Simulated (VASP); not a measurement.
Input of a VASP 6.6.1 run:

Contents of INCAR:

```
PREC     = Accurate       # precision mode
ENCUT    = 500            # plane-wave cutoff, eV
EDIFF    = 1E-6           # SCF threshold, eV
ISMEAR   = 0              # smearing method
SIGMA    = 0.1            # smearing width, eV
LREAL    = False          # projectors in reciprocal space
LASPH    = True           # aspherical terms in the spheres
NELM     = 200            # most SCF steps
ALGO     = Normal         # electronic algorithm
ISIF     = 2              # what is computed and relaxed
LWAVE    = False          # write WAVECAR
LCHARG   = False          # write CHGCAR
ISPIN    = 2              # spin polarisation
MAGMOM   = 0 1 1 1        # initial moments
LORBIT   = 11             # projections on sites
LMAXMIX  = 4              # l up to which the mixer works
GGA      = PE             # functional
NBANDS   = 36             # bands
GGA_COMPAT= False
```

File KPOINTS:

```
Automatic mesh
0
Gamma
  4 4 4
```

POSCAR

```
KNb3
1.0
    4.3697624990      0.0000000000      0.0000000000
    0.0000000000      4.3697624990      0.0000000000
    0.0000000000      0.0000000000      4.3697624990
K Nb
1 3
Direct
    0.0000000000      0.0000000000      0.0000000000
    0.0000000000      0.5000000000      0.5000000000
    0.5000000000      0.0000000000      0.5000000000
    0.5000000000      0.5000000000      0.0000000000
```

Potentials or basis: VASP PAW PBE potentials, release 64 (K_sv, Nb_sv).

Command:

```bash
$ cat potpaw_PBE.64/K_sv/POTCAR potpaw_PBE.64/Nb_sv/POTCAR > POTCAR
$ mpirun -np 1 vasp_std > vasp.out
```

Question: What does it give for the net moment?

Answer: 0.00 μB per cell.

Question: Estimate the pressure.

Answer: 0.1 GPa.

Question: Estimate the band gap on the k mesh.

Answer: Zero (filled and empty bands overlap).

Cost: the PBE single point behind this (4 atoms in its input) took 50 s of wall time on one MPI rank of Intel Xeon 8481C. The host was shared with other jobs, which can slow a run.
